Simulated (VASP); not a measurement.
# Ir in VASP: single point with PBE

Aim: the single point of Ir with PBE.

Program: VASP 6.6.1. These are calculated values, not measurements. Logs are shortened: lines on timing, memory, paths and dates and some standing lists are left out, and cuts for length are marked.

## 1. The cell of the first run

The cell holds a slab with vacuum, 4 atoms: a = 2.720 Å, b = 2.720 Å, c = 28.004 Å, α = 90.00°, β = 90.00°, γ = 120.00°.

## 2. Single point, PBE

The input, INCAR:

```
PREC     = Accurate       # precision mode
ENCUT    = 400            # plane-wave cutoff, eV
EDIFF    = 1E-6           # SCF threshold, eV
ISMEAR   = 1              # smearing method
SIGMA    = 0.1            # smearing width, eV
LREAL    = False          # projectors in reciprocal space
LASPH    = True           # aspherical terms in the spheres
NELM     = 120            # most SCF steps
ALGO     = Normal         # electronic algorithm
ISIF     = 2              # what is computed and relaxed
LWAVE    = False          # write WAVECAR
LCHARG   = True           # write CHGCAR
LDIPOL   = True         
IDIPOL   = 3            
DIPOL    = 0.5 0.5 0.650
GGA      = PE             # functional
LELF     = True           # ELF
LVHAR    = True         
LVACPOTAV= True         
NBANDS   = 26             # bands
GGA_COMPAT= False        
NELMDL   = -8
```

The input, KPOINTS:

```
Automatic mesh
0
Gamma
  15 15 1
```

The input, POSCAR:

```
Ir
1.0
    2.7197522560      0.0000000000      0.0000000000
   -1.3598761280      2.3553745457      0.0000000000
    0.0000000000      0.0000000000     28.0036406598
Ir
4
Direct
    0.6666666667      0.3333333333      0.5304389352
    0.3333333333      0.6666666667      0.6102643361
    0.0000000000      1.0000000000      0.6901432322
    0.6666666667      0.3333333333      0.7683070480
```

Potentials or basis: VASP PAW PBE potentials, release 64 (Ir).

Started as:

```console
> cat potpaw_PBE.64/Ir/POTCAR > POTCAR
> mpirun -np 1 vasp_std > vasp.out
```

OUTCAR:

```text
PREC = Accurate
   ENCUT = 400
   EDIFF = 1E-6
   ISMEAR = 1
   LREAL = False
   LASPH = True
   NELM = 120
   ISIF = 2
   GGA = PE
   NELMDL = -8

 ion  position               nearest neighbor table
   1  0.667  0.333  0.530-   2 2.73   2 2.73   2 2.73
   2  0.333  0.667  0.610-   1 2.73   1 2.73   1 2.73   3 2.73   3 2.73   3 2.73
   3  0.000  0.000  0.690-   4 2.69   4 2.69   4 2.69   2 2.73   2 2.73   2 2.73
   4  0.667  0.333  0.768-   3 2.69   3 2.69   3 2.69

  LATTYP: Found a hexagonal cell.
 ALAT       =     2.7197522560
 C/A-ratio  =    10.2963939447

  Lattice vectors:

 A1 = (   2.7197522560,   0.0000000000,   0.0000000000)
 A2 = (  -1.3598761280,   2.3553745457,   0.0000000000)
 A3 = (   0.0000000000,   0.0000000000,  28.0036406598)

Analysis of symmetry for initial positions (statically):
=====================================================================
 Subroutine PRICEL returns:
 Original cell was already a primitive cell.

 Routine SETGRP: Setting up the symmetry group for a
 hexagonal supercell.

 Subroutine GETGRP returns: Found  6 space group operations
 (whereof  6 operations were pure point group operations)
 out of a pool of 24 trial point group operations.

The static configuration has the point symmetry C_3v.

Analysis of symmetry for dynamics (positions and initial velocities):
=====================================================================
 Subroutine PRICEL returns:
 Original cell was already a primitive cell.

 Routine SETGRP: Setting up the symmetry group for a
 hexagonal supercell.

 Subroutine GETGRP returns: Found  6 space group operations
 (whereof  6 operations were pure point group operations)
 out of a pool of 24 trial point group operations.

The dynamic configuration has the point symmetry C_3v.

 Subroutine INISYM returns: Found  6 space group operations
 (whereof  6 operations are pure point group operations),
 and found     1 'primitive' translations

----------------------------------------------------------------------------------------

                                     Primitive cell

  volume of cell :     179.3923

  direct lattice vectors                    reciprocal lattice vectors
     2.719752256  0.000000000  0.000000000     0.367680548  0.212280463  0.000000000
    -1.359876128  2.355374546  0.000000000     0.000000000  0.424560927  0.000000000
     0.000000000  0.000000000 28.003640660     0.000000000  0.000000000  0.035709643

  length of vectors
[... 85 lines left out ...]
   NELM   =    120;   NELMIN=  2; NELMDL= -8     # of ELM steps
   EDIFF  = 0.1E-05   stopping-criterion for ELM
   LREAL  =      F    real-space projection
   EDIFFG = 0.1E-04   stopping-criterion for IOM
   NSW    =      0    number of steps for IOM
   IBRION =     -1    ionic relax: 0-MD 1-quasi-New 2-CG
   NFREE  =      0    steps in history (QN), initial steepest desc. (CG)
   ISIF   =      2    stress and relaxation
   ISYM   =      2    0-nonsym 1-usesym 2-fastsym
   POTIM  = 0.5000    time-step for ionic-motion
   TEBEG  =    0.0;   TEEND  =   0.0 temperature during run
   PSTRESS=    0.0 pullay stress
   NELECT =      36.0000    total number of electrons
   NUPDOWN=      -1.0000    fix difference up-down
   EMIN   =  10.00;   EMAX   =-10.00  energy-range for DOS
   EFERMI =   0.00;   METHOD = LEGACY
   ISMEAR =     1;   SIGMA  =   0.10  broadening in eV -4-tet -1-fermi 0-gaus
   EFERMI_NEDOS =   21; number of points for ismear=-14 and -15
   IALGO  =     38    algorithm
   IMIX   =      4    mixing-type and parameters
     AMIX     =   0.40;   BMIX     =  1.00
     AMIX_MAG =   1.60;   BMIX_MAG =  1.00
  volume/ion in A,a.u.               =      44.85       302.65
  Fermi-wavevector in a.u.,A,eV,Ry     =   0.958461  1.811228 12.498955  0.918647
  Thomas-Fermi vector in A             =   2.087570
   LORBIT       =      0    0 simple, 1 ext, 2 COOP (PROOUT), +10 PAW based schemes
   GGA     = PE    functional components
   LHFCALC =     F    Hartree Fock is set to
   AEXX    =    0.0000 exact exchange contribution
   IVDW    =     0    specifies the selected vdW correction
   LEPSILON=     F    determine dielectric tensor
   LRPA    =     F    only Hartree local field effects (RPA)
 non-spin polarized calculation
 Methfessel and Paxton  Order N= 1 SIGMA  =   0.10
  energy-cutoff  :      400.00
  volume of cell :      179.39
 maximum number of plane-waves:      3329
 NGX is ok and might be reduce to    18

 dipolmoment           0.000000      0.000000      0.004076 electrons x Angstroem

 number of electron      35.9999998 magnetization

 dipolmoment           0.000000      0.000000     -0.000960 electrons x Angstroem

 Free energy of the ion-electron system (eV)
  ---------------------------------------------------
  ext. energy  EPLUGINS =         0.00000000
  ---------------------------------------------------
  free energy    TOTEN  =       -33.61053316 eV

  energy without entropy =      -33.61053627  energy(sigma->0) =      -33.61053420

 E-fermi :  -0.5011     XC(G=0):  -5.1541

 val. band max:       -0.5205803744   @ k =   0.3333   0.0000   0.0000
 cond. band min:      -0.4733052106   @ k =   0.2667   0.0667   0.0000
 fundamental gap:      0.0472751638
 Fermi energy:        -0.5011099988

 k-point     1 :       0.0000    0.0000    0.0000
  band No.  band energies     occupation
      1     -10.9521      2.00000
      2      -9.5128      2.00000
      3      -8.3069      2.00000
      4      -8.2299      2.00000
      5      -4.5346      2.00000
      6      -4.3537      2.00000
[... 685 lines left out ...]
     25       6.4857      0.00000
     26       6.5463      0.00000

 [... further k-points ...]
[... 5 lines left out ...]
  --------------------------------------------------------------------------------------
  -------------------------------------------------------------------------------------
  Total       -2.1692751     -2.1692751     -1.0158448      0.0000000      0.0000000     -0.0000000
  in kB      -19.3740938    -19.3740938     -9.0726495      0.0000000      0.0000000     -0.0000000
  external PRESSURE =     -15.9402790 kB  Pullay stress =       0.0000000 kB

 VOLUME and BASIS-vectors are now :
 -----------------------------------------------------------------------------
  energy-cutoff  :      400.00
  volume of cell :      179.39
      direct lattice vectors                 reciprocal lattice vectors
     2.719752256  0.000000000  0.000000000     0.367680548  0.212280463  0.000000000
    -1.359876128  2.355374546  0.000000000     0.000000000  0.424560927  0.000000000
     0.000000000  0.000000000 28.003640660     0.000000000  0.000000000  0.035709643

 POSITION                                       TOTAL-FORCE (eV/Angst)
 -----------------------------------------------------------------------------------
      1.35988      0.78512     14.85422         0.000000      0.000000      0.351963
     -0.00000      1.57025     17.08962         0.000000      0.000000     -0.141970
      0.00000      0.00000     19.32652         0.000000      0.000000     -0.320602
      1.35988      0.78512     21.51539        -0.000000     -0.000000      0.110609
 -----------------------------------------------------------------------------------
    total drift:                               -0.000000      0.000000      0.000202

  FREE ENERGIE OF THE ION-ELECTRON SYSTEM (eV)
  ---------------------------------------------------
  free  energy   TOTEN  =       -33.6105331614 eV

  energy  without entropy=      -33.6105362670  energy(sigma->0) =      -33.61053420

 vacuum level on the upper side and lower side of the slab         4.978         5.005
```

Wall time 3.8 min (1 thread of Intel Xeon 8481C, shared host); peak memory 0.26 GiB.

Results:

| Item | Value |
| --- | --- |
| Free energy | -33.6105 eV |
| Largest force | 0.352 eV/Å |
| Band gap on the k mesh | zero (bands 18 and 19 overlap by 2.15 eV) |

Forces on the atoms (eV/Å):
```
Ir   0.000  0.000  0.352
Ir   0.000  0.000 -0.142
Ir   0.000  0.000 -0.321
Ir   0.000  0.000  0.111
```

Caveat: spin-orbit coupling is left out, which moves the levels of the heavy elements.

The gap in the log of VASP goes by the Fermi energy; the results here count the filled bands.